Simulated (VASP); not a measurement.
# Ir in VASP: single point with PBE

Aim: the single point of Ir with PBE.

Program: VASP 6.6.1. These are calculated values, not measurements. Logs are shortened: lines on timing, memory, paths and dates and some standing lists are left out, and cuts for length are marked.

### 1 The cell of the first run

The typed cell holds 2 atoms: a = 2.737 Å, b = 2.737 Å, c = 4.741 Å, α = 73.22°, β = 73.22°, γ = 60.00°.

### 2 Single point, PBE

INCAR

```
  ALGO = Fast
  EDIFF = 1E-6
  ENCUT = 520
  GGA = PE
  ISIF = 2
  ISMEAR = 0
  LASPH = True
  LCHARG = False
  LREAL = False
  LWAVE = False
  NBANDS = 16
  NELM = 100
  PREC = Accurate
  SIGMA = 0.15
```

KPOINTS

```
k-points
0
Gamma
  12 12 14
```

POSCAR

```
Ir
1.0
    0.0000000000     -1.9353284930     -1.9353284930
   -1.9353284930      0.0000000000     -1.9353284930
    1.9353284930      1.9353284930     -3.8706569859
Ir
2
Direct
    0.5000933280      0.5003264937      0.4999819407
   -0.0000933280     -0.0003264937      0.0000180593
```

Potentials or basis: VASP PAW PBE potentials, release 64 (Ir).

Started as:

```
$ cat potpaw_PBE.64/Ir/POTCAR > POTCAR
$ mpirun -np 1 vasp_std > vasp.out
```

OUTCAR:

```text
EDIFF = 1E-6
   ENCUT = 520
   GGA = PE
   ISIF = 2
   ISMEAR = 0
   LASPH = True
   LREAL = False
   NELM = 100
   PREC = Accurate

 ion  position               nearest neighbor table
   1  0.500  0.500  0.500-   2 2.74   2 2.74   2 2.74   2 2.74   2 2.74   2 2.74
   2  1.000  1.000  0.000-   1 2.74   1 2.74   1 2.74   1 2.74   1 2.74   1 2.74

  LATTYP: Found a trigonal (rhomboedric) cell.
 ALAT       =     4.7405672925
 COS(alpha) =     0.8333333333

  Lattice vectors:

 A1 = (   1.9353284930,   3.8706569860,  -1.9353284929)
 A2 = (   3.8706569860,   1.9353284930,  -1.9353284929)
 A3 = (   1.9353284930,   1.9353284930,  -3.8706569859)

Analysis of symmetry for initial positions (statically):
=====================================================================
 Subroutine PRICEL returns:
 Original cell was already a primitive cell.

 Routine SETGRP: Setting up the symmetry group for a
 trigonal (rhombohedral) supercell.

 Subroutine GETGRP returns: Found  2 space group operations
 (whereof  1 operations were pure point group operations)
 out of a pool of 12 trial point group operations.

The static configuration has the point symmetry C_1 .
 The point group associated with its full space group is S_2 .

Analysis of symmetry for dynamics (positions and initial velocities):
=====================================================================
 Subroutine PRICEL returns:
 Original cell was already a primitive cell.

 Routine SETGRP: Setting up the symmetry group for a
 trigonal (rhombohedral) supercell.

 Subroutine GETGRP returns: Found  2 space group operations
 (whereof  1 operations were pure point group operations)
 out of a pool of 12 trial point group operations.

The dynamic configuration has the point symmetry C_1 .
 The point group associated with its full space group is S_2 .

 Subroutine INISYM returns: Found  2 space group operations
 (whereof  1 operations are pure point group operations),
 and found     1 'primitive' translations

----------------------------------------------------------------------------------------

                                     Primitive cell

  volume of cell :      28.9951

  direct lattice vectors                    reciprocal lattice vectors
     0.000000000 -1.935328493 -1.935328493     0.129177037 -0.387531110 -0.129177037
    -1.935328493  0.000000000 -1.935328493    -0.387531110  0.129177037 -0.129177037
     1.935328493  1.935328493 -3.870656986     0.129177037  0.129177037 -0.129177037

  length of vectors
     2.736967802  2.736967802  4.740567292     0.428431763  0.428431763  0.223741191

  position of ions in fractional coordinates (direct lattice)
     0.500093328  0.500326494  0.499981941
     0.999906672  0.999673506  0.000018059

  ion indices of the primitive-cell ions
   primitive index   ion index
                 1           1
                 2           2

----------------------------------------------------------------------------------------

 KPOINTS: k-points

Automatic generation of k-mesh.
 Grid dimensions read from file:
 generate k-points for:   12   12   14

 Generating k-lattice:

  Cartesian coordinates                     Fractional coordinates (reciprocal lattice)
     0.010764753 -0.032294259 -0.010764753     0.083333333  0.000000000  0.000000000
    -0.032294259  0.010764753 -0.010764753     0.000000000  0.083333333  0.000000000
     0.009226931  0.009226931 -0.009226931     0.000000000  0.000000000  0.071428571

  Length of vectors
     0.035702647  0.035702647  0.015981514

  Shift w.r.t. Gamma in fractional coordinates (k-lattice)
     0.000000000  0.000000000  0.000000000

 -----------------------------------------------------------------------------
|                                                                             |
|           W    W    AA    RRRRR   N    N  II  N    N   GGGG   !!!           |
|           W    W   A  A   R    R  NN   N  II  NN   N  G    G  !!!           |
|           W    W  A    A  R    R  N N  N  II  N N  N  G       !!!           |
|           W WW W  AAAAAA  RRRRR   N  N N  II  N  N N  G  GGG   !            |
|           WW  WW  A    A  R   R   N   NN  II  N   NN  G    G                |
|           W    W  A    A  R    R  N    N  II  N    N   GGGG   !!!           |
|                                                                             |
|     Your reciprocal lattice and k-lattice belong to different lattice       |
|     classes:                                                                |
|                                                                             |
|        The reciprocal lattice is rhombohedral (trigonal),                   |
|        whereas your k-lattice is base-centered monoclinic.                  |
|                                                                             |
|     Results are often still useful ...                                      |
|                                                                             |
 -----------------------------------------------------------------------------

 WARNING: IBZKPT: internal override: KBLOWUP is changed to .FALSE.
      ... skipping the blow-up phase ...

 Subroutine IBZKPT returns following result:
 ===========================================

 Found   1012 irreducible k-points:

 Following reciprocal coordinates:
            Coordinates               Weight
  0.000000  0.000000  0.000000      1.000000
  0.083333  0.000000  0.000000      2.000000
  0.166667  0.000000 -0.000000      2.000000
  0.250000  0.000000  0.000000      2.000000
  0.333333  0.000000 -0.000000      2.000000
  0.416667  0.000000  0.000000      2.000000
[... 16 lines left out ...]
  0.250000  0.166667  0.000000      2.000000
  0.333333  0.166667 -0.000000      2.000000
 [... further k-points ...]
   k-points           NKPTS =   1012   k-points in BZ     NKDIM =   1012   number of bands    NBANDS=     16
   number of dos      NEDOS =    301   number of ions     NIONS =      2
   total plane-waves  NPLWV =  14400
   dimension x,y,z NGX =    20 NGY =   20 NGZ =   36
   dimension x,y,z NGXF=    40 NGYF=   40 NGZF=   72
   ions per type =               2
   NGX,Y,Z   is equivalent  to a cutoff of  12.15, 12.15, 12.62 a.u.
   NGXF,Y,Z  is equivalent  to a cutoff of  24.30, 24.30, 25.25 a.u.
 SYSTEM =  unknown system
   PREC   = accura    normal or accurate (medium, high low for compatibility)
   ISTART =      0    job   : 0-new  1-cont  2-samecut
   ICHARG =      2    charge: 1-file 2-atom 10-const
   ISPIN  =      1    spin polarized calculation?
   LNONCOLLINEAR =      F non collinear calculations
   LSORBIT =      F    spin-orbit coupling
   LASPH  =      T    aspherical Exc in radial PAW
   ENCUT  =  520.0 eV  38.22 Ry    6.18 a.u.   5.09  5.09  8.81*2*pi/ulx,y,z
   NELM   =    100;   NELMIN=  2; NELMDL= -5     # of ELM steps
   EDIFF  = 0.1E-05   stopping-criterion for ELM
   LREAL  =      F    real-space projection
   EDIFFG = 0.1E-04   stopping-criterion for IOM
   NSW    =      0    number of steps for IOM
   IBRION =     -1    ionic relax: 0-MD 1-quasi-New 2-CG
   NFREE  =      0    steps in history (QN), initial steepest desc. (CG)
   ISIF   =      2    stress and relaxation
   ISYM   =      2    0-nonsym 1-usesym 2-fastsym
   POTIM  = 0.5000    time-step for ionic-motion
   TEBEG  =    0.0;   TEEND  =   0.0 temperature during run
   PSTRESS=    0.0 pullay stress
   NELECT =      18.0000    total number of electrons
   NUPDOWN=      -1.0000    fix difference up-down
   EMIN   =  10.00;   EMAX   =-10.00  energy-range for DOS
   EFERMI =   0.00;   METHOD = LEGACY
   ISMEAR =     0;   SIGMA  =   0.15  broadening in eV -4-tet -1-fermi 0-gaus
   EFERMI_NEDOS =   21; number of points for ismear=-14 and -15
   IALGO  =     68    algorithm
   IMIX   =      4    mixing-type and parameters
     AMIX     =   0.40;   BMIX     =  1.00
     AMIX_MAG =   1.60;   BMIX_MAG =  1.00
  volume/ion in A,a.u.               =      14.50        97.83
  Fermi-wavevector in a.u.,A,eV,Ry     =   1.396554  2.639104 26.536290  1.950362
  Thomas-Fermi vector in A             =   2.519897
   LORBIT       =      0    0 simple, 1 ext, 2 COOP (PROOUT), +10 PAW based schemes
   GGA     = PE    functional components
   LHFCALC =     F    Hartree Fock is set to
   AEXX    =    0.0000 exact exchange contribution
   IVDW    =     0    specifies the selected vdW correction
   LEPSILON=     F    determine dielectric tensor
   LRPA    =     F    only Hartree local field effects (RPA)
 non-spin polarized calculation
 RMM-DIIS sequential band-by-band and
 Gauss-broadening in eV      SIGMA  =   0.15
  energy-cutoff  :      520.00
  volume of cell :       29.00
 maximum number of plane-waves:       795
   NGX = 11   NGY = 11   NGZ = 17

 number of electron      17.9999999 magnetization

 Free energy of the ion-electron system (eV)
  ---------------------------------------------------
  ext. energy  EPLUGINS =         0.00000000
  ---------------------------------------------------
  free energy    TOTEN  =       -17.72532747 eV

  energy without entropy =      -17.70842877  energy(sigma->0) =      -17.71687812

 E-fermi :   9.9750     XC(G=0): -13.8434

 val. band max:        9.9746751417   @ k =  -0.3333  -0.1667   0.0714
 cond. band min:       9.9803988004   @ k =  -0.4167  -0.4167   0.2857
 fundamental gap:      0.0057236588
 Fermi energy:         9.9750493789

 k-point     1 :       0.0000    0.0000    0.0000
  band No.  band energies     occupation
      1      -0.8712      2.00000
      2       2.1410      2.00000
      3       6.1398      2.00000
      4       6.1400      2.00000
      5       6.2392      2.00000
      6       6.2396      2.00000
[... 8 lines left out ...]
     15      24.3607      0.00000
     16      29.5760      0.00000

 k-point     2 :       0.0833    0.0000    0.0000
  band No.  band energies     occupation
      1      -0.5961      2.00000
      2       2.3904      2.00000
      3       5.9199      2.00000
      4       6.0614      2.00000
      5       6.3474      2.00000
      6       6.3749      2.00000
[... 8 lines left out ...]
     15      24.8292      0.00000
     16      28.7082      0.00000

 k-point     3 :       0.1667    0.0000   -0.0000
  band No.  band energies     occupation
      1       0.1833      2.00000
      2       3.0574      2.00000
      3       5.4121      2.00000
      4       5.6178      2.00000
      5       6.7244      2.00000
      6       6.7438      2.00000
[... 8 lines left out ...]
     15      26.0639      0.00000
     16      27.0401      0.00000

 k-point     4 :       0.2500    0.0000    0.0000
  band No.  band energies     occupation
      1       1.3090      2.00000
      2       3.7507      2.00000
      3       5.0090      2.00000
      4       5.1164      2.00000
      5       6.2609      2.00000
      6       6.7982      2.00000
[... 8 lines left out ...]
     15      25.4735      0.00000
     16      27.4440      0.00000

 k-point     5 :       0.3333    0.0000   -0.0000
  band No.  band energies     occupation
      1       2.4407      2.00000
      2       3.7625      2.00000
      3       4.7915      2.00000
      4       4.8533      2.00000
      5       6.2486      2.00000
      6       6.3072      2.00000
[... 8 lines left out ...]
     15      23.5154      0.00000
     16      27.3706      0.00000

 k-point     6 :       0.4167    0.0000    0.0000
  band No.  band energies     occupation
      1       3.0924      2.00000
      2       3.5139      2.00000
      3       4.6247      2.00000
      4       4.7243      2.00000
      5       6.1011      2.00000
      6       6.5827      2.00000
[... 8 lines left out ...]
     15      22.7347      0.00000
     16      26.4081      0.00000
[... 267 lines left out ...]
 k-point    21 :       0.0833    0.1667   -0.0000
  band No.  band energies     occupation
      1      -0.0240      2.00000
      2       2.8510      2.00000
      3       5.5429      2.00000
      4       5.7652      2.00000
      5       6.6060      2.00000
      6       6.6306      2.00000
[... 8 lines left out ...]
     15      25.7382      0.00000
     16      27.2302      0.00000

 k-point    22 :       0.1667    0.1667    0.0000
  band No.  band energies     occupation
      1       0.2493      2.00000
      2       2.9890      2.00000
      3       5.3885      2.00000
      4       5.7802      2.00000
      5       6.6202      2.00000
      6       6.6208      2.00000
[... 8 lines left out ...]
     15      25.8939      0.00000
     16      26.2106      0.00000

 k-point    23 :       0.2500    0.1667    0.0000
  band No.  band energies     occupation
      1       0.9640      2.00000
      2       3.4661      2.00000
      3       4.9976      2.00000
      4       5.4987      2.00000
      5       6.1234      2.00000
      6       6.7323      2.00000
[... 8 lines left out ...]
     15      25.6131      0.00000
     16      25.8591      0.00000

 k-point    24 :       0.3333    0.1667   -0.0000
  band No.  band energies     occupation
      1       2.0027      2.00000
      2       4.1671      2.00000
      3       4.6753      2.00000
      4       5.0674      2.00000
      5       5.4522      2.00000
      6       6.4621      2.00000
[... 8 lines left out ...]
     15      24.2063      0.00000
     16      25.5170      0.00000

 [... further k-points ...]
[... 5 lines left out ...]
  --------------------------------------------------------------------------------------
  -------------------------------------------------------------------------------------
  Total        0.1106221      0.1106539      0.1160618      0.0274176     -0.0132523     -0.0132489
  in kB        6.1126330      6.1143909      6.4132179      1.5150101     -0.7322819     -0.7320937
  external PRESSURE =       6.2134140 kB  Pullay stress =       0.0000000 kB

 VOLUME and BASIS-vectors are now :
 -----------------------------------------------------------------------------
  energy-cutoff  :      520.00
  volume of cell :       29.00
      direct lattice vectors                 reciprocal lattice vectors
     0.000000000 -1.935328493 -1.935328493     0.129177037 -0.387531110 -0.129177037
    -1.935328493  0.000000000 -1.935328493    -0.387531110  0.129177037 -0.129177037
     1.935328493  1.935328493 -3.870656986     0.129177037  0.129177037 -0.129177037

 POSITION                                       TOTAL-FORCE (eV/Angst)
 -----------------------------------------------------------------------------------
     -0.00067     -0.00022     -3.87140         0.006687      0.002718      0.005625
     -1.93466     -1.93511     -3.86991        -0.006687     -0.002718     -0.005625
 -----------------------------------------------------------------------------------
    total drift:                                0.000000      0.000000     -0.000000

  FREE ENERGIE OF THE ION-ELECTRON SYSTEM (eV)
  ---------------------------------------------------
  free  energy   TOTEN  =       -17.7253274659 eV

  energy  without entropy=      -17.7084287677  energy(sigma->0) =      -17.71687812
```

It took 13 min on 1 thread of AMD EPYC 7R43 (Zen 3), shared host; peak memory 0.43 GiB.

Results:

- Free energy: -17.7253 eV
- Pressure: 0.6 GPa
- Largest force: 0.009 eV/Å
- Band gap on the k mesh: zero (bands 9 and 10 overlap by 2.73 eV)

Forces on the atoms (eV/Å):
```
Ir   0.007  0.003  0.006
Ir  -0.007 -0.003 -0.006
```

Caveat: spin-orbit coupling is left out, which moves the levels of the heavy elements.
